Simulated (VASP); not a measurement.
**FeSi16 (a cell with a defect): single point with r2SCAN**

The system is FeSi16 (a cell with a defect).

```
Si Fe
1.0
     0.00000    5.44370   -5.44370
     5.44370    5.44370    0.00000
     5.44370    0.00000   -5.44370
Si Fe
16 1
Direct
  0.13270 0.12037 0.13283
  0.11968 0.64141 0.12037
  0.61371 0.12133 0.13351
  0.62327 0.62309 0.13105
  0.13246 0.12237 0.61612
  0.13076 0.62304 0.62451
  0.63546 0.10080 0.63416
  0.62236 0.62557 0.62326
  0.25122 0.75050 0.25284
  0.24164 0.26986 0.24513
  0.74616 0.75124 0.25159
  0.74093 0.25342 0.26330
  0.25029 0.75248 0.74712
  0.26348 0.25315 0.74344
  0.75714 0.72898 0.75796
  0.74079 0.25590 0.74428
  0.93542 0.19399 0.93688
```

```
Program             : VASP 6.6.1
Task                : single point
Functional          : r2SCAN
Potentials or basis : VASP PAW PBE potentials, release 64 (Si, Fe)
Cutoff              : 520 eV
k mesh              : 2 × 2 × 2
Occupations         : gaussian, width 0.02 eV
Spin                : collinear spin, ferromagnetic start
Starting moments    : [0.0, 0.0, 0.0, 0.0, 0.0, 0.0, 0.0, 0.0, 0.0, 0.0, 0.0, 0.0, 0.0, 0.0, 0.0, 0.0, 2.72] μB
```

```yaml
Largest_force: 0.069 eV/Å
Net_moment: 3.00 μB per cell
Site_moments: Si +0.03, +0.00, +0.01, -0.00, -0.01 (each value once); Fe +2.35 μB
Valence_electrons_inside_the_program's_atomic_spheres: Si 1.69, 1.70, 1.71 (each value once); Fe 7.38
```

Forces on the atoms (eV/Å):
```
Si   0.036  0.024 -0.012
Si   0.007 -0.013  0.006
Si   0.030 -0.021  0.022
Si   0.016  0.014  0.023
Si  -0.018  0.020  0.034
Si   0.012 -0.009  0.014
Si   0.023 -0.003  0.036
Si   0.017  0.005  0.002
Si  -0.006 -0.002 -0.010
Si  -0.008  0.020 -0.011
Si  -0.010  0.000 -0.023
Si   0.010 -0.010 -0.022
Si  -0.018 -0.007 -0.016
Si  -0.030  0.012 -0.023
Si   0.020  0.025  0.015
Si  -0.033 -0.023  0.001
Fe  -0.048 -0.032 -0.037
```

Levels at points of the mesh, in eV from the Fermi level:
Spin up:
```tsv
k point	band 33	band 34	band 35	band 36	band 37	band 38	band 39	band 40	band 41	band 42
(0.00, 0.00, 0.00)	-1.25	-1.22	-0.47	-0.07	-0.01	0.01	0.18	0.56	0.57	1.04
(0.50, 0.00, 0.00)	-1.76	-1.26	-1.21	-1.02	-0.67	0.82	1.19	1.33	1.35	1.45
(0.00, 0.50, 0.00)	-2.02	-1.15	-1.13	-0.40	-0.32	0.91	1.20	1.58	1.59	1.93
(0.00, 0.00, 0.50)	-1.75	-1.27	-1.19	-1.02	-0.63	0.83	1.20	1.34	1.36	1.45
(0.50, 0.50, 0.50)	-1.75	-1.27	-1.18	-1.02	-0.63	0.83	1.20	1.34	1.36	1.46
(0.50, 0.50, 0.00)	-1.85	-1.75	-1.73	-1.36	-0.98	0.79	1.01	2.10	2.22	2.48
(0.00, 0.50, 0.50)	-1.85	-1.75	-1.75	-1.37	-0.95	0.80	1.01	2.09	2.23	2.48
(0.50, 0.00, 0.50)	-1.85	-1.76	-1.76	-1.37	-0.95	0.80	1.00	2.09	2.23	2.48
```
Spin down:
| k point | band 31 | band 32 | band 33 | band 34 | band 35 | band 36 | band 37 | band 38 |
| --- | --- | --- | --- | --- | --- | --- | --- | --- |
| (0.00, 0.00, 0.00) | -1.00 | -0.71 | -0.70 | -0.57 | 0.09 | 0.30 | 0.33 | 0.37 |
| (0.50, 0.00, 0.00) | -1.25 | -1.21 | -1.13 | -0.62 | 0.16 | 0.93 | 1.02 | 1.10 |
| (0.00, 0.50, 0.00) | -1.12 | -1.12 | -0.38 | -0.36 | 0.31 | 0.36 | 0.98 | 1.26 |
| (0.00, 0.00, 0.50) | -1.25 | -1.22 | -1.12 | -0.62 | 0.16 | 0.93 | 1.04 | 1.10 |
| (0.50, 0.50, 0.50) | -1.25 | -1.22 | -1.11 | -0.62 | 0.17 | 0.93 | 1.04 | 1.09 |
| (0.50, 0.50, 0.00) | -1.83 | -1.64 | -0.81 | -0.76 | 0.31 | 0.77 | 0.80 | 0.87 |
| (0.00, 0.50, 0.50) | -1.83 | -1.65 | -0.81 | -0.76 | 0.32 | 0.78 | 0.80 | 0.88 |
| (0.50, 0.00, 0.50) | -1.83 | -1.65 | -0.82 | -0.75 | 0.31 | 0.78 | 0.80 | 0.88 |

It took 32 min on 1 thread of Intel Xeon 8259CL, with other jobs on the host, peak memory 0.82 GiB.

Caveat: the k points lie up to 0.50 Å⁻¹ apart; the cell carries a net charge on a neutralising background, which shifts energy and pressure; the cell is charged against a uniform background, so pressure and absolute levels hang on convention; the PAW data sets were made with another functional, which shifts forces and pressure a little.
